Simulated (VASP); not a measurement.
# MgSc (R3m) in VASP: single point with LDA

Aim: the single point of MgSc with LDA.

All numbers are computed with VASP 6.6.1; they aren't measurements. Logs are shortened: lines on timing, memory, paths and dates and some standing lists are left out, and cuts for length are marked.

## (1) The cell of the first run

Symmetry: R3m, No. 160, trigonal system. Conventional cell: a = 5.086 Å, b = 5.086 Å, c = 6.229 Å, α = 90.00°, β = 90.00°, γ = 120.00°. Within 4.0 Å of Mg (site symmetry 3m) lie 8 Sc at 3.01 to 3.21 Å and 6 Mg at 3.60 Å. Within 4.0 Å of Sc (site symmetry 3m) lie 8 Mg at 3.01 to 3.21 Å and 6 Sc at 3.60 Å.

## (2) Single point, LDA (all Sc atoms moved -0.100 Å, as atom 2 along Cartesian [1 1 1])

Contents of INCAR:

```
SYSTEM = MgSc
PREC = Accurate
ENCUT = 520
EDIFF = 1E-6
ISMEAR = 0
SIGMA = 0.15
LREAL = .False.
LASPH = .True.
NELM = 100
ALGO = Normal
ISIF = 2
LWAVE = .False.
LCHARG = .False.
NBANDS = 14
```

Contents of KPOINTS:

```
Automatic mesh
0
Gamma
  14 14 14
  0 0 0
```

Contents of POSCAR:

```
MgSc
1.0
    3.5964512400      0.0000000000      0.0000000000
    0.0000000000      3.5964512400      0.0000000000
    0.0000000000      0.0000000000      3.5964512400
Mg Sc
1 1
Direct
    0.0000000000      0.0000000000      0.0000000000
    0.4839466677      0.4839466677      0.4839466677
```

Potentials or basis: VASP PAW LDA potentials, release 64 (Mg, Sc_sv).

Launch:

```sh
cat potpaw_LDA.64/Mg/POTCAR potpaw_LDA.64/Sc_sv/POTCAR > POTCAR
mpirun -np 1 vasp_std > vasp.out
```

OUTCAR:

```text
SYSTEM = MgSc
   PREC = Accurate
   ENCUT = 520
   EDIFF = 1E-6
   ISMEAR = 0
   LREAL = .False.
   LASPH = .True.
   NELM = 100
   ISIF = 2

 ion  position               nearest neighbor table
   1  0.000  0.000  0.000-   2 3.01   2 3.08   2 3.08   2 3.08   2 3.15   2 3.15   2 3.15   2 3.21

   2  0.484  0.484  0.484-   1 3.01   1 3.08   1 3.08   1 3.08   1 3.15   1 3.15   1 3.15   1 3.21

  LATTYP: Found a simple cubic cell.
 ALAT       =     3.5964512400

  Lattice vectors:

 A1 = (   3.5964512400,   0.0000000000,   0.0000000000)
 A2 = (   0.0000000000,   3.5964512400,   0.0000000000)
 A3 = (   0.0000000000,   0.0000000000,   3.5964512400)

Analysis of symmetry for initial positions (statically):
=====================================================================
 Subroutine PRICEL returns:
 Original cell was already a primitive cell.

 Routine SETGRP: Setting up the symmetry group for a
 simple cubic supercell.

 Subroutine GETGRP returns: Found  6 space group operations
 (whereof  6 operations were pure point group operations)
 out of a pool of 48 trial point group operations.

The static configuration has the point symmetry C_3v.

Analysis of symmetry for dynamics (positions and initial velocities):
=====================================================================
 Subroutine PRICEL returns:
 Original cell was already a primitive cell.

 Routine SETGRP: Setting up the symmetry group for a
 simple cubic supercell.

 Subroutine GETGRP returns: Found  6 space group operations
 (whereof  6 operations were pure point group operations)
 out of a pool of 48 trial point group operations.

The dynamic configuration has the point symmetry C_3v.

 Subroutine INISYM returns: Found  6 space group operations
 (whereof  6 operations are pure point group operations),
 and found     1 'primitive' translations

----------------------------------------------------------------------------------------

                                     Primitive cell

  volume of cell :      46.5182

  direct lattice vectors                    reciprocal lattice vectors
     3.596451240  0.000000000  0.000000000     0.278051872  0.000000000  0.000000000
     0.000000000  3.596451240  0.000000000     0.000000000  0.278051872  0.000000000
     0.000000000  0.000000000  3.596451240     0.000000000  0.000000000  0.278051872

  length of vectors
     3.596451240  3.596451240  3.596451240     0.278051872  0.278051872  0.278051872

  position of ions in fractional coordinates (direct lattice)
     0.000000000  0.000000000  0.000000000
     0.483946668  0.483946668  0.483946668

  ion indices of the primitive-cell ions
   primitive index   ion index
                 1           1
                 2           2

----------------------------------------------------------------------------------------

 KPOINTS: Automatic mesh

Automatic generation of k-mesh.
 Grid dimensions read from file:
 generate k-points for:   14   14   14

 Generating k-lattice:

  Cartesian coordinates                     Fractional coordinates (reciprocal lattice)
     0.019860848  0.000000000  0.000000000     0.071428571  0.000000000  0.000000000
     0.000000000  0.019860848  0.000000000     0.000000000  0.071428571  0.000000000
     0.000000000  0.000000000  0.019860848     0.000000000  0.000000000  0.071428571

  Length of vectors
     0.019860848  0.019860848  0.019860848

  Shift w.r.t. Gamma in fractional coordinates (k-lattice)
     0.000000000  0.000000000  0.000000000

 Subroutine IBZKPT returns following result:
 ===========================================

 Found    288 irreducible k-points:

 Following reciprocal coordinates:
            Coordinates               Weight
  0.000000  0.000000  0.000000      1.000000
  0.071429  0.000000  0.000000      6.000000
  0.142857  0.000000  0.000000      6.000000
  0.214286  0.000000  0.000000      6.000000
  0.285714  0.000000  0.000000      6.000000
  0.357143  0.000000  0.000000      6.000000
[... 16 lines left out ...]
 -0.142857  0.142857  0.000000      6.000000
  0.214286  0.142857  0.000000     12.000000
 [... further k-points ...]
   k-points           NKPTS =    288   k-points in BZ     NKDIM =    288   number of bands    NBANDS=     14
   number of dos      NEDOS =    301   number of ions     NIONS =      2
   total plane-waves  NPLWV =  21952
   dimension x,y,z NGX =    28 NGY =   28 NGZ =   28
   dimension x,y,z NGXF=    56 NGYF=   56 NGZF=   56
   ions per type =               1   1
   NGX,Y,Z   is equivalent  to a cutoff of  12.94, 12.94, 12.94 a.u.
   NGXF,Y,Z  is equivalent  to a cutoff of  25.89, 25.89, 25.89 a.u.
 SYSTEM =  MgSc
   PREC   = accura    normal or accurate (medium, high low for compatibility)
   ISTART =      0    job   : 0-new  1-cont  2-samecut
   ICHARG =      2    charge: 1-file 2-atom 10-const
   ISPIN  =      1    spin polarized calculation?
   LNONCOLLINEAR =      F non collinear calculations
   LSORBIT =      F    spin-orbit coupling
   LASPH  =      T    aspherical Exc in radial PAW
   ENCUT  =  520.0 eV  38.22 Ry    6.18 a.u.   6.69  6.69  6.69*2*pi/ulx,y,z
   NELM   =    100;   NELMIN=  2; NELMDL= -5     # of ELM steps
   EDIFF  = 0.1E-05   stopping-criterion for ELM
   LREAL  =      F    real-space projection
   EDIFFG = 0.1E-04   stopping-criterion for IOM
   NSW    =      0    number of steps for IOM
   IBRION =     -1    ionic relax: 0-MD 1-quasi-New 2-CG
   NFREE  =      0    steps in history (QN), initial steepest desc. (CG)
   ISIF   =      2    stress and relaxation
   ISYM   =      2    0-nonsym 1-usesym 2-fastsym
   POTIM  = 0.5000    time-step for ionic-motion
   TEBEG  =    0.0;   TEEND  =   0.0 temperature during run
   PSTRESS=    0.0 pullay stress
   NELECT =      13.0000    total number of electrons
   NUPDOWN=      -1.0000    fix difference up-down
   EMIN   =  10.00;   EMAX   =-10.00  energy-range for DOS
   EFERMI =   0.00;   METHOD = LEGACY
   ISMEAR =     0;   SIGMA  =   0.15  broadening in eV -4-tet -1-fermi 0-gaus
   EFERMI_NEDOS =   21; number of points for ismear=-14 and -15
   IALGO  =     38    algorithm
   IMIX   =      4    mixing-type and parameters
     AMIX     =   0.40;   BMIX     =  1.00
     AMIX_MAG =   1.60;   BMIX_MAG =  1.00
  volume/ion in A,a.u.               =      23.26       156.96
  Fermi-wavevector in a.u.,A,eV,Ry     =   1.070324  2.022618 15.586734  1.145593
  Thomas-Fermi vector in A             =   2.206030
   LORBIT       =      0    0 simple, 1 ext, 2 COOP (PROOUT), +10 PAW based schemes
   GGA     = CA    functional components
   LHFCALC =     F    Hartree Fock is set to
   AEXX    =    0.0000 exact exchange contribution
   IVDW    =     0    specifies the selected vdW correction
   LEPSILON=     F    determine dielectric tensor
   LRPA    =     F    only Hartree local field effects (RPA)
 non-spin polarized calculation
 Gauss-broadening in eV      SIGMA  =   0.15
  energy-cutoff  :      520.00
  volume of cell :       46.52
 maximum number of plane-waves:      1273
   NGX = 13   NGY = 13   NGZ = 13

 number of electron      12.9999997 magnetization

 Free energy of the ion-electron system (eV)
  ---------------------------------------------------
  ext. energy  EPLUGINS =         0.00000000
  ---------------------------------------------------
  free energy    TOTEN  =        -8.63871392 eV

  energy without entropy =       -8.60921213  energy(sigma->0) =       -8.62396302

 E-fermi :   2.9280     XC(G=0):  -9.5387

 val. band max:        2.8964318370   @ k =   0.1429   0.0000   0.0000
 cond. band min:       2.9311216739   @ k =   0.2857   0.2143   0.0000
 fundamental gap:      0.0346898369
 Fermi energy:         2.9280309681

 k-point     1 :       0.0000    0.0000    0.0000
  band No.  band energies     occupation
      1     -46.2505      2.00000
      2     -25.1772      2.00000
      3     -25.1762      2.00000
      4     -25.1762      2.00000
      5      -2.9935      2.00000
      6       2.7995      1.77457
      7       2.7995      1.77457
      8       5.2527      0.00000
      9       5.2616      0.00000
     10       5.2616      0.00000
     11       8.1068      0.00000
     12       8.1068      0.00000
     13       8.1172      0.00000
     14      11.4322      0.00000

 k-point     2 :       0.0714    0.0000    0.0000
  band No.  band energies     occupation
      1     -46.2502      2.00000
      2     -25.1809      2.00000
      3     -25.1765      2.00000
      4     -25.1758      2.00000
      5      -2.9285      2.00000
      6       2.7821      1.83110
      7       2.8245      1.67103
      8       5.1739      0.00000
      9       5.1800      0.00000
     10       5.2658      0.00000
     11       7.7536      0.00000
     12       8.2380      0.00000
     13       8.2492      0.00000
     14      11.3588      0.00000

 k-point     3 :       0.1429    0.0000    0.0000
  band No.  band energies     occupation
      1     -46.2493      2.00000
      2     -25.1930      2.00000
      3     -25.1755      2.00000
      4     -25.1749      2.00000
      5      -2.7348      2.00000
      6       2.6991      1.96913
      7       2.8964      1.23424
      8       4.9736      0.00000
      9       4.9783      0.00000
     10       5.2835      0.00000
     11       7.0672      0.00000
     12       8.5900      0.00000
     13       8.5994      0.00000
     14      11.1496      0.00000
[... 324 lines left out ...]
 k-point    23 :      -0.1429    0.1429    0.0000
  band No.  band energies     occupation
      1     -46.2481      2.00000
      2     -25.1918      2.00000
      3     -25.1911      2.00000
      4     -25.1738      2.00000
      5      -2.4807      2.00000
      6       2.7674      1.87014
      7       2.8643      1.45186
      8       4.6294      0.00000
      9       4.9346      0.00000
     10       5.1003      0.00000
     11       7.3276      0.00000
     12       7.6255      0.00000
     13       9.0467      0.00000
     14      11.3452      0.00000

 k-point    24 :       0.2143    0.1429    0.0000
  band No.  band energies     occupation
      1     -46.2469      2.00000
      2     -25.2088      2.00000
      3     -25.1898      2.00000
      4     -25.1723      2.00000
      5      -2.1691      2.00000
      6       2.5963      1.99824
      7       2.9482      0.84926
      8       4.3785      0.00000
      9       4.7506      0.00000
     10       5.0897      0.00000
     11       6.7868      0.00000
     12       7.9060      0.00000
     13       9.5211      0.00000
     14      11.1705      0.00000

 [... further k-points ...]

------------------------ aborting loop because EDIFF is reached ----------------------------------------

  FORCE on cell =-STRESS in cart. coord.  units (eV):
  Direction    XX          YY          ZZ          XY          YZ          ZX
  --------------------------------------------------------------------------------------
  -------------------------------------------------------------------------------------
  Total       -1.0078183     -1.0078183     -1.0078183      0.0274245      0.0274245      0.0274245
  in kB      -34.7112546    -34.7112546    -34.7112546      0.9445527      0.9445527      0.9445527
  external PRESSURE =     -34.7112546 kB  Pullay stress =       0.0000000 kB

 VOLUME and BASIS-vectors are now :
 -----------------------------------------------------------------------------
  energy-cutoff  :      520.00
  volume of cell :       46.52
      direct lattice vectors                 reciprocal lattice vectors
     3.596451240  0.000000000  0.000000000     0.278051872  0.000000000  0.000000000
     0.000000000  3.596451240  0.000000000     0.000000000  0.278051872  0.000000000
     0.000000000  0.000000000  3.596451240     0.000000000  0.000000000  0.278051872

 POSITION                                       TOTAL-FORCE (eV/Angst)
 -----------------------------------------------------------------------------------
      0.00000      0.00000      0.00000        -0.205607     -0.205607     -0.205607
      1.74049      1.74049      1.74049         0.205607      0.205607      0.205607
 -----------------------------------------------------------------------------------
    total drift:                                0.000126      0.000126      0.000126

  FREE ENERGIE OF THE ION-ELECTRON SYSTEM (eV)
  ---------------------------------------------------
  free  energy   TOTEN  =        -8.6387139156 eV

  energy  without entropy=       -8.6092121281  energy(sigma->0) =       -8.62396302
```

Wall time 1.7 min (1 thread of Intel Xeon Platinum 8488C (Sapphire Rapids), shared host); peak memory 0.31 GiB.

What came out:

```yaml
Free_energy: -8.6387 eV
Pressure: -3.5 GPa
Largest_force: 0.356 eV/Å
Band_gap_on_the_k_mesh: zero (an odd number of electrons rules out a gap without spin polarisation)
```

Forces on the atoms (eV/Å):
```
Mg  -0.206 -0.206 -0.206
Sc   0.206  0.206  0.206
```

Caveat: the cell differs from its parent crystal (all Sc atoms moved -0.100 Å, as atom 2 along Cartesian [1 1 1]); the cell stands under tension.

The gap in the log of VASP goes by the Fermi energy; the results here count the filled bands.